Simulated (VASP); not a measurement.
# NbIn2Se3 (P6/mmm) in VASP: single point with PBE

Aim: the single point of NbIn2Se3 with PBE.

All numbers are computed with VASP 6.6.1; they aren't measurements. Logs are shortened: lines on timing, memory, paths and dates and some standing lists are left out, and cuts for length are marked.

## (1) The cell of the first run

Symmetry: P6/mmm, No. 191, hexagonal system. Conventional cell: a = 5.504 Å, b = 5.504 Å, c = 5.299 Å, α = 90.00°, β = 90.00°, γ = 120.00°. Within 3.5 Å of Nb (site symmetry 6/mmm) lie 2 Se at 2.65 Å and 6 In at 3.18 Å. Within 3.5 Å of In (site symmetry -6m2) lie 2 Se at 2.65 Å and 3 In at 3.18 Å and 3 Nb at 3.18 Å. Se (site symmetry -6m2) has 2 In at 2.65 Å and 6 Se at 3.18 Å within 3.5 Å. Se (site symmetry 6/mmm) has 2 Nb at 2.65 Å and 6 Se at 3.18 Å within 3.5 Å.

The cell was generated, and may not be a known phase.

## (2) Single point, PBE

INCAR reads:

```
SYSTEM = NbIn2Se3
ALGO = Normal
EDIFF = 1E-6
ENCUT = 500
GGA = PE
GGA_COMPAT = .False.
ISIF = 2
ISMEAR = 0
LASPH = .True.
LCHARG = .True.
LELF = .True.
LREAL = .False.
LVHAR = .True.
LWAVE = .False.
NBANDS = 38
NELM = 120
PREC = Accurate
SIGMA = 0.15
```

KPOINTS reads:

```
k-points
0
Gamma
  3 3 2
  0 0 0
```

POSCAR reads:

```
NbIn2Se3
1.0
    5.5039166366     -0.0000000030      0.0000000000
   -2.7519583157      4.7665316291      0.0000000000
    0.0000000000      0.0000000000      5.2987579637
Nb In Se
1 2 3
Direct
    0.0000000000      0.0000000000      0.0000000000
    0.3333333333      0.6666666667      0.0000000000
    0.6666666667      0.3333333333      0.0000000000
    0.3333333333      0.6666666667      0.5000000000
    0.6666666667      0.3333333333      0.5000000000
    0.0000000000      0.0000000000      0.5000000000
```

Potentials or basis: VASP PAW PBE potentials, release 64 (Nb_sv, In_d, Se).

Started as:

```
cat potpaw_PBE.64/Nb_sv/POTCAR potpaw_PBE.64/In_d/POTCAR potpaw_PBE.64/Se/POTCAR > POTCAR
mpirun -np 1 vasp_std > vasp.out
```

OUTCAR:

```text
SYSTEM = NbIn2Se3
   EDIFF = 1E-6
   ENCUT = 500
   GGA = PE
   ISIF = 2
   ISMEAR = 0
   LASPH = .True.
   LREAL = .False.
   NELM = 120
   PREC = Accurate

 ion  position               nearest neighbor table
   1  0.000  0.000  0.000-   6 2.65   6 2.65   2 3.18   3 3.18   2 3.18   3 3.18   3 3.18   2 3.18

   2  0.333  0.667  0.000-   4 2.65   4 2.65   3 3.18   1 3.18   3 3.18   1 3.18   1 3.18   3 3.18

   3  0.667  0.333  0.000-   5 2.65   5 2.65   2 3.18   1 3.18   2 3.18   1 3.18   1 3.18   2 3.18

   4  0.333  0.667  0.500-   2 2.65   2 2.65
   5  0.667  0.333  0.500-   3 2.65   3 2.65
   6  0.000  0.000  0.500-   1 2.65   1 2.65

  LATTYP: Found a hexagonal cell.
 ALAT       =     5.5039166366
 C/A-ratio  =     0.9627249672

  Lattice vectors:

 A1 = (   5.5039166366,  -0.0000000030,   0.0000000000)
 A2 = (  -2.7519583157,   4.7665316291,   0.0000000000)
 A3 = (   0.0000000000,   0.0000000000,   5.2987579637)

Analysis of symmetry for initial positions (statically):
=====================================================================
 Subroutine PRICEL returns:
 Original cell was already a primitive cell.

 Routine SETGRP: Setting up the symmetry group for a
 hexagonal supercell.

 Subroutine GETGRP returns: Found 24 space group operations
 (whereof 24 operations were pure point group operations)
 out of a pool of 24 trial point group operations.

The static configuration has the point symmetry D_6h.

Analysis of symmetry for dynamics (positions and initial velocities):
=====================================================================
 Subroutine PRICEL returns:
 Original cell was already a primitive cell.

 Routine SETGRP: Setting up the symmetry group for a
 hexagonal supercell.

 Subroutine GETGRP returns: Found 24 space group operations
 (whereof 24 operations were pure point group operations)
 out of a pool of 24 trial point group operations.

The dynamic configuration has the point symmetry D_6h.

 Subroutine INISYM returns: Found 24 space group operations
 (whereof 24 operations are pure point group operations),
 and found     1 'primitive' translations

----------------------------------------------------------------------------------------

                                     Primitive cell

  volume of cell :     139.0108

  direct lattice vectors                    reciprocal lattice vectors
[... 78 lines left out ...]
   EDIFFG = 0.1E-04   stopping-criterion for IOM
   NSW    =      0    number of steps for IOM
   IBRION =     -1    ionic relax: 0-MD 1-quasi-New 2-CG
   NFREE  =      0    steps in history (QN), initial steepest desc. (CG)
   ISIF   =      2    stress and relaxation
   ISYM   =      2    0-nonsym 1-usesym 2-fastsym
   POTIM  = 0.5000    time-step for ionic-motion
   TEBEG  =    0.0;   TEEND  =   0.0 temperature during run
   PSTRESS=    0.0 pullay stress
   NELECT =      57.0000    total number of electrons
   NUPDOWN=      -1.0000    fix difference up-down
   EMIN   =  10.00;   EMAX   =-10.00  energy-range for DOS
   EFERMI =   0.00;   METHOD = LEGACY
   ISMEAR =     0;   SIGMA  =   0.15  broadening in eV -4-tet -1-fermi 0-gaus
   EFERMI_NEDOS =   21; number of points for ismear=-14 and -15
   IALGO  =     38    algorithm
   IMIX   =      4    mixing-type and parameters
     AMIX     =   0.40;   BMIX     =  1.00
     AMIX_MAG =   1.60;   BMIX_MAG =  1.00
  volume/ion in A,a.u.               =      23.17       156.35
  Fermi-wavevector in a.u.,A,eV,Ry     =   1.216234  2.298348 20.126065  1.479224
  Thomas-Fermi vector in A             =   2.351594
   LORBIT       =      0    0 simple, 1 ext, 2 COOP (PROOUT), +10 PAW based schemes
   GGA     = PE    functional components
   LHFCALC =     F    Hartree Fock is set to
   AEXX    =    0.0000 exact exchange contribution
   IVDW    =     0    specifies the selected vdW correction
   LEPSILON=     F    determine dielectric tensor
   LRPA    =     F    only Hartree local field effects (RPA)
 non-spin polarized calculation
 Gauss-broadening in eV      SIGMA  =   0.15
  energy-cutoff  :      500.00
  volume of cell :      139.01
 maximum number of plane-waves:      3552
   NGX = 21   NGY = 21   NGZ = 19

 number of electron      57.0000003 magnetization

 Free energy of the ion-electron system (eV)
  ---------------------------------------------------
  ext. energy  EPLUGINS =         0.00000000
  ---------------------------------------------------
  free energy    TOTEN  =       -23.20711635 eV

  energy without entropy =      -23.12372877  energy(sigma->0) =      -23.16542256

 E-fermi :   6.5515     XC(G=0): -10.3980

 val. band max:        6.4633526669   @ k =   0.3333   0.3333   0.0000
 cond. band min:       6.6158832268   @ k =   0.3333   0.3333   0.0000
 fundamental gap:      0.1525305599
 Fermi energy:         6.5514860857

 k-point     1 :       0.0000    0.0000    0.0000
  band No.  band energies     occupation
      1     -48.7440      2.00000
      2     -24.9375      2.00000
      3     -24.7387      2.00000
      4     -24.7387      2.00000
      5      -8.8806      2.00000
      6      -8.4204      2.00000
[... 235 lines left out ...]
     37      10.9471      0.00000
     38      10.9471      0.00000

------------------------ aborting loop because EDIFF is reached ----------------------------------------

  FORCE on cell =-STRESS in cart. coord.  units (eV):
  Direction    XX          YY          ZZ          XY          YZ          ZX
  --------------------------------------------------------------------------------------
  -------------------------------------------------------------------------------------
  Total       -0.1908182     -0.1908182     -0.3443285     -0.0000000     -0.0000000      0.0000000
  in kB       -2.1992868     -2.1992868     -3.9685797     -0.0000000     -0.0000000      0.0000000
  external PRESSURE =      -2.7890511 kB  Pullay stress =       0.0000000 kB

 VOLUME and BASIS-vectors are now :
 -----------------------------------------------------------------------------
  energy-cutoff  :      500.00
  volume of cell :      139.01
      direct lattice vectors                 reciprocal lattice vectors
     5.503916637 -0.000000003  0.000000000     0.181688798  0.104898077  0.000000000
    -2.751958316  4.766531629  0.000000000     0.000000000  0.209796153  0.000000000
     0.000000000  0.000000000  5.298757964     0.000000000  0.000000000  0.188723472

 POSITION                                       TOTAL-FORCE (eV/Angst)
 -----------------------------------------------------------------------------------
      0.00000      0.00000      0.00000        -0.000000     -0.000000     -0.000000
      0.00000      3.17769      0.00000         0.000000      0.000000      0.000000
      2.75196      1.58884      0.00000        -0.000000     -0.000000     -0.000000
      0.00000      3.17769      2.64938         0.000000     -0.000000     -0.000000
      2.75196      1.58884      2.64938        -0.000000      0.000000      0.000000
      0.00000      0.00000      2.64938        -0.000000     -0.000000     -0.000000
 -----------------------------------------------------------------------------------
    total drift:                                0.000000     -0.000000      0.000000

  FREE ENERGIE OF THE ION-ELECTRON SYSTEM (eV)
  ---------------------------------------------------
  free  energy   TOTEN  =       -23.2071163479 eV

  energy  without entropy=      -23.1237287686  energy(sigma->0) =      -23.16542256
```

stdout:

```text
POSCAR found type information on POSCAR NbInSe
 POSCAR found :  3 types and       6 ions
 scaLAPACK will be used
 LDA part: xc-table for (Slater+PW92), standard interpolation
 POSCAR, INCAR and KPOINTS ok, starting setup
 FFT: planning ... GRIDC
 FFT: planning ... GRID_SOFT
 FFT: planning ... GRID
 WAVECAR not read
 entering main loop
```

Run time: 44 s. Hardware: 1 thread of Intel Xeon 8481C, shared host; peak memory 0.25 GiB.

Results:

```
Free energy            : -23.2071 eV
Pressure               : -0.3 GPa
Band gap on the k mesh : zero (an odd number of electrons rules out a gap without spin polarisation)
```

Caveat: the k points lie up to 0.59 Å⁻¹ apart, too coarse for converged energies and pressures of a metal; spin-orbit coupling is left out, which moves the levels of the heavy elements; an odd number of electrons without spin polarisation forces a metal; a magnetic or distorted state may lie lower.

The gap in the log of VASP goes by the Fermi energy; the results here count the filled bands.